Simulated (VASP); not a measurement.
# AlFe (Pm-3m) in VASP: further runs, part 2 of 2

VASP 6.6.1. Earlier steps stand in the parts before.

## 5. Relaxation of cell and atoms, PBE+D3(BJ)

INCAR reads:

```
PREC = Accurate
ENCUT = 600
EDIFF = 1E-7
ISMEAR = 0
SIGMA = 0.1
LREAL = F
LASPH = T
NELM = 120
ALGO = Normal
ISIF = 3
LWAVE = F
LCHARG = F
GGA = PE
IVDW = 12
IBRION = 2
NSW = 100
EDIFFG = -0.002
GGA_COMPAT = F
NELMIN = 4
```

KPOINTS reads:

```
regular mesh
0
Gamma
  14 14 14
```

POSCAR reads:

```
AlFe
1.0
    2.8400000000      0.0000000000      0.0000000000
    0.0000000000      2.8400000000      0.0000000000
    0.0000000000      0.0000000000      2.8400000000
Fe Al
1 1
Direct
    0.0000000000      0.0000000000      0.0000000000
    0.5000000000      0.5000000000      0.5000000000
```

Potentials or basis: VASP PAW PBE potentials, release 64 (Fe, Al).

Command:

```bash
$ cat potpaw_PBE.64/Fe/POTCAR potpaw_PBE.64/Al/POTCAR > POTCAR
$ mpirun -np 1 vasp_std > vasp.out
```

OUTCAR:

```text
PREC = Accurate
   ENCUT = 600
   EDIFF = 1E-7
   ISMEAR = 0
   LREAL = F
   LASPH = T
   NELM = 120
   ISIF = 3
   GGA = PE
   IVDW = 12
   IBRION = 2
   NSW = 100
   EDIFFG = -0.002
   NELMIN = 4
 IVDW          = 12

 ion  position               nearest neighbor table
   1  0.000  0.000  0.000-   2 2.46   2 2.46   2 2.46   2 2.46   2 2.46   2 2.46   2 2.46   2 2.46

   2  0.500  0.500  0.500-   1 2.46   1 2.46   1 2.46   1 2.46   1 2.46   1 2.46   1 2.46   1 2.46

  LATTYP: Found a simple cubic cell.
 ALAT       =     2.8400000000

  Lattice vectors:

 A1 = (   2.8400000000,   0.0000000000,   0.0000000000)
 A2 = (   0.0000000000,   2.8400000000,   0.0000000000)
 A3 = (   0.0000000000,   0.0000000000,   2.8400000000)

Analysis of symmetry for initial positions (statically):
=====================================================================
 Subroutine PRICEL returns:
 Original cell was already a primitive cell.

 Routine SETGRP: Setting up the symmetry group for a
 simple cubic supercell.

 Subroutine GETGRP returns: Found 48 space group operations
 (whereof 48 operations were pure point group operations)
 out of a pool of 48 trial point group operations.

The static configuration has the point symmetry O_h .

Analysis of symmetry for dynamics (positions and initial velocities):
=====================================================================
 Subroutine PRICEL returns:
 Original cell was already a primitive cell.

 Routine SETGRP: Setting up the symmetry group for a
 simple cubic supercell.

 Subroutine GETGRP returns: Found 48 space group operations
 (whereof 48 operations were pure point group operations)
 out of a pool of 48 trial point group operations.

The dynamic configuration has the point symmetry O_h .

 Subroutine INISYM returns: Found 48 space group operations
 (whereof 48 operations are pure point group operations),
 and found     1 'primitive' translations

----------------------------------------------------------------------------------------

                                     Primitive cell

  volume of cell :      22.9063

  direct lattice vectors                    reciprocal lattice vectors
[... 100 lines left out ...]
   EMIN   =  10.00;   EMAX   =-10.00  energy-range for DOS
   EFERMI =   0.00;   METHOD = LEGACY
   ISMEAR =     0;   SIGMA  =   0.10  broadening in eV -4-tet -1-fermi 0-gaus
   EFERMI_NEDOS =   21; number of points for ismear=-14 and -15
   IALGO  =     38    algorithm
   IMIX   =      4    mixing-type and parameters
     AMIX     =   0.40;   BMIX     =  1.00
     AMIX_MAG =   1.60;   BMIX_MAG =  1.00
  volume/ion in A,a.u.               =      11.45        77.29
  Fermi-wavevector in a.u.,A,eV,Ry     =   1.281998  2.422625 22.361436  1.643519
  Thomas-Fermi vector in A             =   2.414335
   LORBIT       =      0    0 simple, 1 ext, 2 COOP (PROOUT), +10 PAW based schemes
   GGA     = PE    functional components
   LHFCALC =     F    Hartree Fock is set to
   AEXX    =    0.0000 exact exchange contribution
   IVDW    =    12    specifies the selected vdW correction
   LEPSILON=     F    determine dielectric tensor
   LRPA    =     F    only Hartree local field effects (RPA)
 conjugate gradient relaxation of ions
 non-spin polarized calculation
 Gauss-broadening in eV      SIGMA  =   0.10
  energy-cutoff  :      600.00
  volume of cell :       22.91
 maximum number of plane-waves:       784
 NGX is ok and might be reduce to    24

--------------------------------------- Ionic step        1  -------------------------------------------

 number of electron      11.0000005 magnetization

 Free energy of the ion-electron system (eV)
  ---------------------------------------------------
  ext. energy  EPLUGINS =         0.00000000
  ---------------------------------------------------
  free energy    TOTEN  =       -12.60719016 eV

  energy without entropy =      -12.59270386  energy(sigma->0) =      -12.59994701

------------------------ aborting loop because EDIFF is reached ----------------------------------------

 Edisp (eV)   -0.83392

 E8    (eV) :    -0.3739
[... 71 lines left out ...]
--------------------------------------- Ionic step        3  -------------------------------------------

 number of electron      11.0000005 magnetization

 Free energy of the ion-electron system (eV)
  ---------------------------------------------------
  ext. energy  EPLUGINS =         0.00000000
  ---------------------------------------------------
  free energy    TOTEN  =       -12.60594066 eV

  energy without entropy =      -12.59148829  energy(sigma->0) =      -12.59871447

 E-fermi :   8.2707     XC(G=0): -12.3267

 val. band max:        8.2690495746   @ k =   0.5000   0.4286   0.3571
 cond. band min:       8.2787919589   @ k =   0.4286   0.2857   0.2143
 fundamental gap:      0.0097423842
 Fermi energy:         8.2707246300

 k-point     1 :       0.0000    0.0000    0.0000
  band No.  band energies     occupation
      1      -2.2076      2.00000
      2       5.9598      2.00000
      3       5.9598      2.00000
      4       8.4510      0.01080
      5       8.4510      0.01080
      6       8.4510      0.01080
      7      15.0163      0.00000
      8      15.0163      0.00000
      9      15.0163      0.00000
[... 265 lines left out ...]
 k-point    24 :       0.3571    0.2143    0.0000
  band No.  band energies     occupation
      1       0.9116      2.00000
      2       4.8238      2.00000
      3       6.4700      2.00000
      4       7.2522      2.00000
      5       7.6598      2.00000
      6       8.1601      1.88223
      7      10.0669      0.00000
      8      13.8010      0.00000
      9      17.5364      0.00000

 [... further k-points ...]

------------------------ aborting loop because EDIFF is reached ----------------------------------------

 Edisp (eV)   -0.83520

 E8    (eV) :    -0.3745
[... 25 lines left out ...]
  FREE ENERGIE OF THE ION-ELECTRON SYSTEM (eV)
  ---------------------------------------------------
  free  energy   TOTEN  =       -13.4411370883 eV

  energy  without entropy=      -13.4266847195  energy(sigma->0) =      -13.43391090

 reached required accuracy - stopping structural energy minimisation
```

OSZICAR:

```text
N       E                     dE             d eps       ncg     rms          rms(c)
DAV:   1     0.349058191272E+02    0.34906E+02   -0.55354E+03  2168   0.139E+03
DAV:   2    -0.132255858249E+02   -0.48131E+02   -0.46064E+02  2164   0.186E+02
DAV:   3    -0.145560112470E+02   -0.13304E+01   -0.13016E+01  2585   0.432E+01
[... 21 lines left out ...]
DAV:   1    -0.126060987666E+02   -0.11072E-02   -0.28632E-03  2264   0.105E+00    0.115E-01
DAV:   2    -0.126062459502E+02   -0.14718E-03   -0.59052E-03  2525   0.122E+00    0.142E-01
DAV:   3    -0.126059439685E+02    0.30198E-03   -0.22164E-03  2533   0.759E-01    0.138E-02
DAV:   4    -0.126059406802E+02    0.32884E-05   -0.92818E-06  2237   0.303E-02    0.242E-03
DAV:   5    -0.126059406581E+02    0.22104E-07   -0.38037E-07  1803   0.906E-03
   3 F= -.13441137E+02 E0= -.13433911E+02  d E =-.279412E-04
```

Run time: 45 s. Hardware: 1 thread of Intel Xeon 8259CL, shared host; peak memory 0.18 GiB.

Results:

```
Free energy                           : -13.4411 eV
Relaxed volume                        : 11.44 Å³/atom
Relaxed cell                          : a = 2.839 Å, b = 2.839 Å, c = 2.839 Å, α = 90.00°, β = 90.00°, γ = 90.00°
Space group after relaxing (to 0.1 Å) : Pm-3m (No. 221)
Energy gained by relaxing             : 0.0 meV/atom
Ionic steps                           : 3
Pressure after relaxing               : 0.0 GPa
Band gap on the k mesh                : zero (an odd number of electrons rules out a gap without spin polarisation)
Dispersion energy per atom            : -0.418 eV
```

Final structure:
```yaml
crystal:
  lattice:
    - [2.83861, 0.00000, 0.00000]
    - [0.00000, 2.83861, 0.00000]
    - [0.00000, 0.00000, 2.83861]
  atoms:
    - { symbol: Fe, position: [0.00000, 0.00000, 0.00000] }
    - { symbol: Al, position: [0.50000, 0.50000, 0.50000] }
```

Levels at points of the mesh, in eV from the Fermi level:
```
           k point  band 3  band 4  band 5  band 6  band 7  band 8  band 9
(0.00, 0.00, 0.00)   -2.31    0.18    0.18    0.18    6.75    6.75    6.75
(0.50, 0.00, 0.00)   -1.62   -0.86   -0.86    0.32    1.37    8.89   11.49
(0.50, 0.50, 0.00)   -2.01   -2.01   -0.61   -0.61    0.91    3.73    4.71
(0.50, 0.50, 0.50)   -3.41    0.96    0.96    3.20    3.20    3.20    4.75
```

Caveat: the run has no spin polarisation. Spin polarisation is off, so any magnetic state and its effect on volume and gap are missing.

## 6. The runs side by side

```csv
task,cell,k mesh,gap on the mesh (eV),pressure (GPa)
single point,"a = 2.840 Å, 2 atoms",6 × 6 × 6,none,-0.4
single point,"a = 2.839 Å, 2 atoms",14 × 14 × 14,none,0.0
relaxation of cell and atoms,"relaxed from a = 2.840 Å, 2 atoms",14 × 14 × 14,none,0.0
```

Alike in all rows: level PBE+D3(BJ); potentials or basis VASP PAW PBE potentials, release 64 (Fe, Al); no spin polarisation; cutoff (eV) 600; smearing gaussian 0.1 eV.

Caveats: some runs use coarse meshes; the run has no spin polarisation.

Total energies depend on the potentials used, so only differences within one code and one set of settings carry meaning.

The gap in the log of VASP goes by the Fermi energy; the results here count the filled bands.